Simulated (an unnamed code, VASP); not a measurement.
Two plane-wave programs on TiBr2F

The input INCAR:

```
ALGO = Normal
EDIFF = 1E-7
ENCUT = 520
GGA = PE
ISIF = 2
ISMEAR = 0
ISPIN = 2
LASPH = True
LCHARG = False
LMAXMIX = 4
LORBIT = 11
LREAL = False
LWAVE = False
MAGMOM = 1 0 0 0
NBANDS = 28
NELM = 150
PREC = Accurate
SIGMA = 0.1
```

KPOINTS

```
k-points
0
Gamma
  6 6 4
```

Contents of POSCAR:

```
TiBr2F
1.0
    4.2293198000      0.0000000000      0.0000000000
   -2.1146599000      3.6626983900      0.0000000000
    0.0000000000      0.0000000000      6.3207423200
Ti Br F
1 2 1
Direct
    0.0000000000      0.0000000000      0.5000000000
    0.3333333300      0.6666666700      0.5000000000
    0.6666666700      0.3333333300      0.5000000000
    0.0000000000      0.0000000000      0.0000000000
```

Input for the unnamed code:

```yaml
crystal:
  lattice:
    - [4.2293198, 0.0, 0.0]
    - [-2.1146599, 3.66269839, 0.0]
    - [0.0, 0.0, 6.32074232]
  atoms:
    - { symbol: Ti, position: [0.0, 0.0, 0.5], spin: 1.0 }
    - { symbol: Br, position: [0.33333333, 0.66666667, 0.5] }
    - { symbol: Br, position: [0.66666667, 0.33333333, 0.5] }
    - { symbol: F, position: [0.0, 0.0, 0.0] }
basis:
  ecutwfc: 420
kpoints:
  mp_grid: { grid: [6, 6, 4] }
hamiltonian:
  xc: pbe
scf:
  occupations: { method: gaussian, width: 0.1 }
  lower_state_search: "off"
output:
  forces: true
  stress: true
  eigenvalues: true
  populations: true
magnetization:
  spin_polarized: true
```

Alike in both runs: task single point; functional PBE; k mesh 6 × 6 × 4; occupations gaussian, width 0.1 eV; collinear spin.

|  | VASP | unnamed code |
| --- | --- | --- |
| version | VASP 6.6.1 | unnamed code |
| potentials or method | VASP PAW PBE potentials, release 64 (Ti_sv, Br, F) | scalar-relativistic, plane waves, PAW |
| plane-wave cutoff (eV) | 520 | 420 |
| valence electrons in the cell | 33 | 33 |

VASP gave:

```
gap on the k mesh at the Fermi level (eV)                     : none
pressure (GPa)                                                : 22.8
traceless stress, the component that is largest in VASP (GPa) : -37.55
net moment per atom (μB)                                      : 0.28
size of the moment on the site where the two differ most (μB) : 0.96
```

Q: Which values does the unnamed code return?

A: gap on the k mesh at the Fermi level (eV): none; pressure (GPa): 22.7; traceless stress, the component that is largest in VASP (GPa): -37.44; net moment per atom (μB): 0.28; size of the moment on the site where the two differ most (μB): 0.87.

Site moments also hang on the region over which each program counts them. A gap of «none» marks a metal or a gap that the smearing closes. The functional is the same, so the differences come from potentials, cutoffs and numerics.

Time and hardware:

- unnamed code: 28 s of wall time on 1 thread of an Intel Xeon at 2.5 GHz (Skylake/Cascade Lake), started by `dft run input.yaml --threads 1 --pin off --max-ram 2560MiB --backend cpu --events-out ev --progress --plain --runs-dir out`.

Each run was timed once on a shared host, so it is rough. A time includes anything else that the run computed. The unnamed code was a development build.
